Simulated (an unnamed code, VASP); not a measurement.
## Two plane-wave programs on Zr3Si2

```
CELL_PARAMETERS angstrom
7.63082 0.00000 0.00000
0.00000 7.63082 0.00000
0.00000 0.00000 3.93605
ATOMIC_POSITIONS crystal
Zr 0.17448 0.67448 0.50000
Zr 0.82552 0.32552 0.50000
Zr 0.32552 0.17448 0.50000
Zr 0.67448 0.82552 0.50000
Zr 0.00000 0.00000 0.00000
Zr 0.50000 0.50000 0.00000
Si 0.62239 0.12239 0.00000
Si 0.37761 0.87761 0.00000
Si 0.87761 0.62239 0.00000
Si 0.12239 0.37761 0.00000
```

Change from the starting cell: strain +0.080 along x and y, +0.080 along z, atoms carried along.

Alike in both runs: task single point; functional PBEsol; k mesh 6 × 6 × 12; occupations gaussian, width 0.15 eV; no spin polarisation.

|  | VASP | unnamed code |
| --- | --- | --- |
| version | VASP 6.6.1 | unnamed code |
| potentials or method | VASP PAW PBE potentials, release 64 (Zr_sv, Si) | scalar-relativistic, plane waves, PAW |
| plane-wave cutoff (eV) | 520 | 420 |
| valence electrons in the cell | 88 | 88 |

|  | VASP | unnamed code | unnamed code less VASP |
| --- | --- | --- | --- |
| gap on the k mesh at the Fermi level (eV) | none | none | - |
| pressure (GPa) | -20.6 | -20.7 | -0.08 |
| traceless stress, the component that is largest in VASP (GPa) | 1.78 | 1.78 | +0.003 |
| rms of the force components (eV/Å) | 0.061 | 0.061 | +0.0005 |

VASP's potentials were made for PBE, not for PBEsol. Atom by atom the forces differ by 0.001 eV/Å (rms over components). A gap of «none» marks a metal or a gap that the smearing closes. With one functional, cell and mesh, what is left measures potentials, basis and numerics.

Run times:

- unnamed code: 33 s of wall time on 2 threads of an Arm Neoverse V1, started by `dft run input.yaml --threads 2 --pin off --max-ram 5120MiB --backend cpu --events-out ev --progress --plain --runs-dir out`.

Each time is that of a single run on a host shared with other jobs, which can slow it. A run may also have computed things that aren't shown. The unnamed code was a development build.
